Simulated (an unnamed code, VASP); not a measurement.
# Cr: VASP beside the unnamed code

```
CELL_PARAMETERS angstrom
2.88029 0.00000 0.00000
0.00000 2.88029 0.00000
0.00000 0.00000 2.88029
ATOMIC_POSITIONS crystal
Cr 0.00000 0.00000 0.00000
Cr 0.50000 0.50000 0.50000
```

Alike in both runs: task single point; functional PBE; k mesh 16 × 16 × 16; occupations fermi-dirac, width 0.01 eV; collinear spin.

|  | VASP | unnamed code |
| --- | --- | --- |
| version | VASP 6.6.1 | unnamed-code development build |
| potentials or method | VASP PAW PBE potentials, release 64 (Cr_pv), cutoff 520 eV | all-electron full-potential LAPW, scalar-relativistic |

VASP gave:

```
pressure (GPa)                                                : -2.6
net moment per atom (μB)                                      : 0.00
size of the moment on the site where the two differ most (μB) : 1.22
```

Problem. Which values does the unnamed code return?

Solution. Pressure (GPa): -2.5; net moment per atom (μB): 0.00; size of the moment on the site where the two differ most (μB): 1.17.

Site moments also hang on the region over which each program counts them. The unnamed code ran all-electron here, and VASP with PAW potentials.
